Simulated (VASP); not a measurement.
# PtSe2 (P-3m1) in VASP: notebook, part 2 of 3

VASP 6.6.1.

## Step 3: Single point, r2SCAN

This run uses another cell than the first one, of 18.64 Å³/atom.

POSCAR

```
PtSe2
1.0
    3.6219207888      0.0000000000      0.0000000000
   -1.8109603944      3.1366767717      0.0000000000
    0.0000000000      0.0000000000      4.9232446383
Pt Se
1 2
Direct
    0.0000000000      0.0000000000      0.0000000000
    0.3333333333      0.6666666667      0.2500000000
    0.6666666667      0.3333333333      0.7500000000
```

INCAR.step1

```
PREC     = Accurate       # precision mode
ENCUT    = 520            # plane-wave cutoff, eV
ISMEAR   = -1             # smearing method
SIGMA    = 0.15           # smearing width, eV
LREAL    = F              # projectors in reciprocal space
LASPH    = T              # aspherical terms in the spheres
NELM     = 60             # most SCF steps
NBANDS   = 18             # bands
GGA      = PE             # functional
ALGO     = Normal         # electronic algorithm
EDIFF    = 1E-4           # SCF threshold, eV
LWAVE    = T              # write WAVECAR
LCHARG   = F              # write CHGCAR
```

INCAR.step2

```
PREC     = Accurate       # precision mode
ENCUT    = 520            # plane-wave cutoff, eV
EDIFF    = 1E-7           # SCF threshold, eV
ISMEAR   = -1             # smearing method
SIGMA    = 0.15           # smearing width, eV
LREAL    = F              # projectors in reciprocal space
LASPH    = T              # aspherical terms in the spheres
NELM     = 60             # most SCF steps
ALGO     = Normal         # electronic algorithm
ISIF     = 2              # what is computed and relaxed
LWAVE    = F              # write WAVECAR
LCHARG   = F              # write CHGCAR
METAGGA  = R2SCAN         # meta-GGA
LMIXTAU  = T            
NBANDS   = 18             # bands
ISTART   = 1
```

KPOINTS

```
Automatic mesh
0
Gamma
  9 9 6
```

Potentials or basis: VASP PAW PBE potentials, release 64 (Pt, Se).

Run with:

```bash
$ cat potpaw_PBE.64/Pt/POTCAR potpaw_PBE.64/Se/POTCAR > POTCAR
$ cp INCAR.step1 INCAR
$ mpirun -np 1 vasp_std > vasp.out
$ cp INCAR.step2 INCAR
$ mpirun -np 1 vasp_std > vasp.out
```

Wall time 3 min (1 thread of Intel Xeon Platinum 8488C (Sapphire Rapids), shared host); peak memory 0.22 GiB.

It converged, with:

* Free energy: -81.0800 eV
* Pressure: 19.9 GPa
* Largest force: 1.622 eV/Å
* Band gap on the k mesh: zero (bands 11 and 12 overlap by 0.25 eV)

Forces in eV/Å, atoms in the order of the input:
```
Pt   0.000  0.000  0.000
Se   0.000  0.000  1.622
Se   0.000  0.000 -1.622
```

Stress tensor (GPa, compression positive):
```
21.72  0.00  0.00
 0.00 21.72  0.00
 0.00  0.00 16.27
```

Levels at points of the mesh, in eV from the Fermi level:
```tsv
k point	band 8	band 9	band 10	band 11	band 12	band 13	band 14	band 15
(0.00, 0.00, 0.00)	-3.04	-1.31	-1.31	0.38	1.66	1.66	3.81	5.44
(0.00, 0.00, 0.50)	-3.40	-1.81	-1.81	-1.70	2.69	2.69	5.15	7.10
```

Caveat: the stress differs along the axes, from 16 to 22 GPa; the PAW data sets were made with another functional, which shifts forces and pressure a little; spin-orbit coupling is left out, which moves the levels of the heavy elements.

## Step 4: Single point, r2SCAN

This run uses another cell than the first one, of 19.45 Å³/atom.

POSCAR

```
PtSe2
1.0
    3.6736695059      0.0000000000      0.0000000000
   -1.8368347530      3.1814924947      0.0000000000
    0.0000000000      0.0000000000      4.9935862081
Pt Se
1 2
Direct
    0.0000000000      0.0000000000      0.0000000000
    0.3333333333      0.6666666667      0.2500000000
    0.6666666667      0.3333333333      0.7500000000
```

INCAR.step1

```
  PREC = Accurate
  ENCUT = 520
  ISMEAR = -1
  SIGMA = 0.15
  LREAL = False
  LASPH = True
  NELM = 80
  NBANDS = 18
  GGA = PE
  ALGO = Normal
  EDIFF = 1E-4
  LWAVE = True
  LCHARG = False
```

INCAR.step2

```
  PREC = Accurate
  ENCUT = 520
  EDIFF = 1E-7
  ISMEAR = -1
  SIGMA = 0.15
  LREAL = False
  LASPH = True
  NELM = 80
  ALGO = Normal
  ISIF = 2
  LWAVE = False
  LCHARG = False
  METAGGA = R2SCAN
  LMIXTAU = True
  NBANDS = 18
  ISTART = 1
```

KPOINTS is that of step 3.

Potentials or basis: VASP PAW PBE potentials, release 64 (Pt, Se).

Run with:

```bash
$ cat potpaw_PBE.64/Pt/POTCAR potpaw_PBE.64/Se/POTCAR > POTCAR
$ cp INCAR.step1 INCAR
$ mpirun -np 1 vasp_std > vasp.out
$ cp INCAR.step2 INCAR
$ mpirun -np 1 vasp_std > vasp.out
```

OUTCAR:

```text
PREC = Accurate
   ENCUT = 520
   EDIFF = 1E-7
   ISMEAR = -1
   LREAL = False
   LASPH = True
   NELM = 80
   ISIF = 2
   METAGGA = R2SCAN
   ISTART = 1

 ion  position               nearest neighbor table
   1  0.000  0.000  0.000-   2 2.46   3 2.46   3 2.46   2 2.46   3 2.46   2 2.46
   2  0.333  0.667  0.250-   1 2.46   1 2.46   1 2.46
   3  0.667  0.333  0.750-   1 2.46   1 2.46   1 2.46

  LATTYP: Found a hexagonal cell.
 ALAT       =     3.6736695059
 C/A-ratio  =     1.3592910849

  Lattice vectors:

 A1 = (   3.6736695059,   0.0000000000,   0.0000000000)
 A2 = (  -1.8368347530,   3.1814924947,   0.0000000000)
 A3 = (   0.0000000000,   0.0000000000,   4.9935862081)

Analysis of symmetry for initial positions (statically):
=====================================================================
 Subroutine PRICEL returns:
 Original cell was already a primitive cell.

 Routine SETGRP: Setting up the symmetry group for a
 hexagonal supercell.

 Subroutine GETGRP returns: Found 12 space group operations
 (whereof 12 operations were pure point group operations)
 out of a pool of 24 trial point group operations.

The static configuration has the point symmetry D_3d.

Analysis of symmetry for dynamics (positions and initial velocities):
=====================================================================
 Subroutine PRICEL returns:
 Original cell was already a primitive cell.

 Routine SETGRP: Setting up the symmetry group for a
 hexagonal supercell.

 Subroutine GETGRP returns: Found 12 space group operations
 (whereof 12 operations were pure point group operations)
 out of a pool of 24 trial point group operations.

The dynamic configuration has the point symmetry D_3d.

 Subroutine INISYM returns: Found 12 space group operations
 (whereof 12 operations are pure point group operations),
 and found     1 'primitive' translations

----------------------------------------------------------------------------------------
[... 113 lines left out ...]
   IMIX   =      4    mixing-type and parameters
     AMIX     =   0.40;   BMIX     =  1.00
     AMIX_MAG =   1.60;   BMIX_MAG =  1.00
  volume/ion in A,a.u.               =      19.45       131.29
  Fermi-wavevector in a.u.,A,eV,Ry     =   1.182591  2.234773 19.028038  1.398521
  Thomas-Fermi vector in A             =   2.318842
   LORBIT       =      0    0 simple, 1 ext, 2 COOP (PROOUT), +10 PAW based schemes
   METAGGA = R2SCAN    functional components
   LHFCALC =     F    Hartree Fock is set to
   AEXX    =    0.0000 exact exchange contribution
   IVDW    =     0    specifies the selected vdW correction
   LEPSILON=     F    determine dielectric tensor
   LRPA    =     F    only Hartree local field effects (RPA)
 non-spin polarized calculation
  energy-cutoff  :      520.00
  volume of cell :       58.36
 maximum number of plane-waves:      1584
   NGX = 13   NGY = 13   NGZ = 19

 number of electron      22.0000001 magnetization

 Free energy of the ion-electron system (eV)
  ---------------------------------------------------
  ext. energy  EPLUGINS =         0.00000000
  ---------------------------------------------------
  free energy    TOTEN  =       -81.31726924 eV

  energy without entropy =      -81.27762809  energy(sigma->0) =      -81.29744866

 E-fermi :   6.9174     XC(G=0): -11.4882

 val. band max:        6.8979725992   @ k =   0.1111  -0.0000   0.0000
 cond. band min:       7.0094550394   @ k =   0.0000   0.1111   0.1667
 fundamental gap:      0.1114824403
 Fermi energy:         6.9173832384

 k-point     1 :       0.0000    0.0000    0.0000
  band No.  band energies     occupation
      1      -9.8337      2.00000
      2      -6.6225      2.00000
      3      -0.9568      2.00000
      4      -0.2339      2.00000
      5      -0.2339      2.00000
      6       2.4072      2.00000
[... 481 lines left out ...]
      5       0.7188      2.00000
      6       1.0755      2.00000
[... 10 lines left out ...]
     17      15.3493      0.00000
     18      17.1628      0.00000

 [... further k-points ...]

------------------------ aborting loop because EDIFF is reached ----------------------------------------

  FORCE on cell =-STRESS in cart. coord.  units (eV):
  Direction    XX          YY          ZZ          XY          YZ          ZX
  --------------------------------------------------------------------------------------
  -------------------------------------------------------------------------------------
  Total        4.5444618      4.5444657      3.6141319     -0.0000000      0.0000000     -0.0000000
  in kB      124.7525695    124.7526775     99.2135634     -0.0000000      0.0000000     -0.0000000
  external PRESSURE =     116.2396035 kB  Pullay stress =       0.0000000 kB

 VOLUME and BASIS-vectors are now :
 -----------------------------------------------------------------------------
  energy-cutoff  :      520.00
  volume of cell :       58.36
      direct lattice vectors                 reciprocal lattice vectors
     3.673669506  0.000000000  0.000000000     0.272207393  0.157158944  0.000000000
    -1.836834753  3.181492495  0.000000000     0.000000000  0.314317887  0.000000000
     0.000000000  0.000000000  4.993586208     0.000000000  0.000000000  0.200256881

 POSITION                                       TOTAL-FORCE (eV/Angst)
 -----------------------------------------------------------------------------------
      0.00000      0.00000      0.00000         0.000000      0.000000      0.000000
     -0.00000      2.12099      1.24840        -0.000000      0.000000      0.955853
      1.83683      1.06050      3.74519         0.000000      0.000000     -0.955853
 -----------------------------------------------------------------------------------
    total drift:                               -0.000000     -0.000000     -0.000000

  FREE ENERGIE OF THE ION-ELECTRON SYSTEM (eV)
  ---------------------------------------------------
  free  energy   TOTEN  =       -81.3172692366 eV

  energy  without entropy=      -81.2776280855  energy(sigma->0) =      -81.29744866
```

OSZICAR.step1:

```text
N       E                     dE             d eps       ncg     rms          rms(c)
DAV:   1     0.112887383953E+03    0.11289E+03   -0.10135E+04  2240   0.108E+03
DAV:   2    -0.970459860352E+01   -0.12259E+03   -0.11855E+03  2732   0.217E+02
DAV:   3    -0.147928006408E+02   -0.50882E+01   -0.50471E+01  2754   0.436E+01
DAV:   4    -0.148315558760E+02   -0.38755E-01   -0.38725E-01  2740   0.407E+00
DAV:   5    -0.148319284119E+02   -0.37254E-03   -0.37253E-03  2798   0.402E-01    0.144E+01
DAV:   6    -0.142355756713E+02    0.59635E+00   -0.38336E+00  2324   0.183E+01    0.856E+00
DAV:   7    -0.140718854811E+02    0.16369E+00   -0.73884E-01  2300   0.853E+00    0.438E+00
DAV:   8    -0.140514940410E+02    0.20391E-01   -0.41304E-02  2472   0.165E+00    0.782E-01
DAV:   9    -0.140496778169E+02    0.18162E-02   -0.66985E-03  2504   0.777E-01    0.153E-01
DAV:  10    -0.140498736891E+02   -0.19587E-03   -0.89098E-04  2644   0.205E-01    0.505E-02
DAV:  11    -0.140498746081E+02   -0.91895E-06   -0.40194E-05  1282   0.595E-02
   1 F= -.14049875E+02 E0= -.14024863E+02  d E =-.500226E-01
```

It took 3.1 min on 1 thread of Intel Xeon Platinum 8488C (Sapphire Rapids), shared host; peak memory 0.22 GiB.

What came out:

```yaml
Free_energy: -81.3173 eV
Pressure: 11.6 GPa
Largest_force: 0.956 eV/Å
Band_gap_on_the_k_mesh: zero (bands 11 and 12 overlap by 0.25 eV)
```

Forces in eV/Å, atoms in the order of the input:
```
Pt   0.000  0.000  0.000
Se   0.000  0.000  0.956
Se   0.000  0.000 -0.956
```

Caveat: the cell stands under pressure; the PAW data sets were made with another functional, which shifts forces and pressure a little; spin-orbit coupling is left out, which moves the levels of the heavy elements.

(Part 2 of 3 ends here.)

The gap in the log of VASP goes by the Fermi energy; the results here count the filled bands.